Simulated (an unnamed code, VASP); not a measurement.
Ta2Ti: VASP beside the unnamed code

File INCAR:

```
SYSTEM = Ta2Ti
PREC = Accurate ; ENCUT = 600
EDIFF = 1E-6 ; ISMEAR = 0
SIGMA = 0.1 ; LREAL = .FALSE.
LASPH = .TRUE. ; NELM = 100
ALGO = Fast ; ISIF = 3
LWAVE = .FALSE. ; LCHARG = .FALSE.
GGA = PE ; IBRION = 2
NSW = 90 ; EDIFFG = -0.04
```

KPOINTS

```
regular mesh
0
G
  4 4 4
  0 0 0
```

Contents of POSCAR:

```
Ta2Ti
1.0
    4.7649642369      0.0000000000      0.0000000000
    0.0000000000      4.7649642369      0.0000000000
    0.0000000000      0.0000000000      4.7649642369
Ti Ta
2 4
Direct
    0.0000000000      0.0000000000      0.0000000000
    0.5000000000      0.5000000000      0.5000000000
    0.2500000000      0.2500000000      0.2500000000
    0.2500000000      0.7500000000      0.7500000000
    0.7500000000      0.7500000000      0.2500000000
    0.7500000000      0.2500000000      0.7500000000
```

Input for the unnamed code:

```yaml
crystal:
  lattice:
    - [4.7649642369, 0.0, 0.0]
    - [0.0, 4.7649642369, 0.0]
    - [0.0, 0.0, 4.7649642369]
  atoms:
    - { symbol: Ti, position: [0.0, 0.0, 0.0] }
    - { symbol: Ti, position: [0.5, 0.5, 0.5] }
    - { symbol: Ta, position: [0.25, 0.25, 0.25] }
    - { symbol: Ta, position: [0.25, 0.75, 0.75] }
    - { symbol: Ta, position: [0.75, 0.75, 0.25] }
    - { symbol: Ta, position: [0.75, 0.25, 0.75] }
basis:
  ecutwfc: 420
kpoints:
  mp_grid: { grid: [4, 4, 4] }
hamiltonian:
  xc: pbe
scf:
  occupations: { method: gaussian, width: 0.1 }
  lower_state_search: "off"
output:
  forces: true
  stress: true
  eigenvalues: true
relax:
  adjacent_minimum: "off"
  f_tol: 0.04
  max_steps: 70
  cell: { stress_tol: 0.4 }
```

Alike in both runs: task relaxation of cell and atoms; functional PBE; k mesh 4 × 4 × 4; occupations gaussian, width 0.1 eV; no spin polarisation.

|  | VASP | unnamed code |
| --- | --- | --- |
| version | VASP 6.6.1 | unnamed code |
| potentials or method | VASP PAW PBE potentials, release 64 (Ti_sv, Ta_pv), cutoff 600 eV | scalar-relativistic, plane waves, PAW |
| valence electrons in the cell | 68 | 76 |

```tsv
	VASP	unnamed code	unnamed code less VASP
gap on the k mesh at the Fermi level, each at its own relaxed structure (eV)	none	none	-
relaxed volume (Å³/atom)	25.24	25.28	+0.032
relaxed length of the cell vector where the two differ most in proportion (Å)	5.330	5.333	+0.0023
```

A gap of «none» marks a metal or a gap that the smearing closes. VASP's potentials hold 68 valence electrons a cell and the unnamed code's 76, so a difference there can come from the potentials and not from the codes.

Neither program's run includes spin-orbit coupling. Noted on VASP's run: the volume moved by over 15 %.

Cost of the runs:

|  | VASP | unnamed code |
| --- | --- | --- |
| wall time | not given | 44 s |
| run on | 1 core | 1 thread |
| processor | Intel Xeon 6975P-C (Granite Rapids) | AMD EPYC 7R43 (Zen 3) |
| launch command | `mpirun -np 1 vasp_std > vasp.out` | `dft run input.yaml --threads 1 --pin off --max-ram 2560MiB --backend cpu --events-out ev --progress --plain --runs-dir out` |

Each run was timed once on a shared host, so it is rough. The unnamed code's time covers its whole relaxation, of 8 steps. The unnamed code was a development build. These times show the scale of the cost.
